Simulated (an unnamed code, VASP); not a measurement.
# SnO2 in VASP and in the unnamed code

INCAR

```
PREC     = Accurate       # precision mode
ENCUT    = 520            # plane-wave cutoff, eV
EDIFF    = 1E-6           # SCF threshold, eV
ISMEAR   = 0              # smearing method
SIGMA    = 0.05           # smearing width, eV
LREAL    = F              # projectors in reciprocal space
LASPH    = T              # aspherical terms in the spheres
NELM     = 80             # most SCF steps
ALGO     = Normal         # electronic algorithm
ISIF     = 2              # what is computed and relaxed
LWAVE    = F              # write WAVECAR
LCHARG   = F              # write CHGCAR
NBANDS   = 35             # bands
```

KPOINTS

```
Automatic mesh
0
Gamma
  10 10 10
```

POSCAR

```
SnO2
1.0
   -1.9861130355      1.7875017320      5.0901677926
    1.9861130355     -1.7875017320      5.0901677926
    1.9861130355      1.7875017320     -5.0901677926
Sn O
2 4
Direct
    0.7500000000      0.2500000000      0.5000000000
    0.0000000000      0.0000000000      0.0000000000
    0.7969975836      0.7969975836      0.0000000000
    0.9530024164      0.4530024164      0.5000000000
    0.2030024164      0.2030024164      0.0000000000
    0.5469975836      0.0469975836      0.5000000000
```

Input for the unnamed code:

```yaml
crystal:
  lattice:
    - [-1.9861130355, 1.787501732, 5.0901677926]
    - [1.9861130355, -1.787501732, 5.0901677926]
    - [1.9861130355, 1.787501732, -5.0901677926]
  atoms:
    - { symbol: Sn, position: [0.75, 0.25, 0.5] }
    - { symbol: Sn, position: [0.0, 0.0, 0.0] }
    - { symbol: O, position: [0.7969975836, 0.7969975836, 0.0] }
    - { symbol: O, position: [0.9530024164, 0.4530024164, 0.5] }
    - { symbol: O, position: [0.2030024164, 0.2030024164, 0.0] }
    - { symbol: O, position: [0.5469975836, 0.0469975836, 0.5] }
basis:
  ecutwfc: 420
kpoints:
  mp_grid: { grid: [10, 10, 10] }
hamiltonian:
  xc: lda
scf:
  occupations: { method: gaussian, width: 0.05 }
output:
  forces: true
  stress: true
  eigenvalues: true
```

Change from the starting cell: strain -0.1000 x Voigt [0, 1, 0, 0, 0, 0], atoms carried along.

Alike in both runs: task single point; functional LDA; k mesh 10 × 10 × 10; occupations gaussian, width 0.05 eV; no spin polarisation.

|  | VASP | unnamed code |
| --- | --- | --- |
| version | VASP 6.6.1 | unnamed code |
| potentials or method | VASP PAW LDA potentials, release 64 (Sn_d, O) | scalar-relativistic, plane waves, PAW |
| plane-wave cutoff (eV) | 520 | 420 |
| valence electrons in the cell | 52 | 52 |

The unnamed code gave:

```
gap on the k mesh at the Fermi level (eV)                     : 2.68
least direct gap on the mesh (eV)                             : 2.76
pressure (GPa)                                                : 28.7
traceless stress, the component that is largest in VASP (GPa) : 35.72
rms of the force components (eV/Å)                            : 1.129
```

Question: Which values does VASP return?

Answer: gap on the k mesh at the Fermi level (eV): 2.72; least direct gap on the mesh (eV): 2.79; pressure (GPa): 29.8; traceless stress, the component that is largest in VASP (GPa): 35.51; rms of the force components (eV/Å): 1.122.

LDA's correlation is that of Perdew and Zunger in VASP and of Perdew and Wang (1992) in the unnamed code. Atom by atom the forces differ by 0.020 eV/Å (rms over components). Both programs put the cell under a high pressure, so it lies far from rest at this level.

Run times:

|  | VASP | unnamed code |
| --- | --- | --- |
| wall time | not given | 15 s |
| run on | 1 core | 1 thread |
| processor | virtual AMD Turin | virtual AMD Turin (Zen 5) |
| launch command | `mpirun -np 1 vasp_std > vasp.out` | `dft run input.yaml --threads 1 --pin off --max-ram 2560MiB --backend cpu --events-out ev --progress --plain --runs-dir out` |

Each run was timed once on a host shared with other jobs, which can slow it. A run may also have computed things that aren't shown. The unnamed code was a development build.
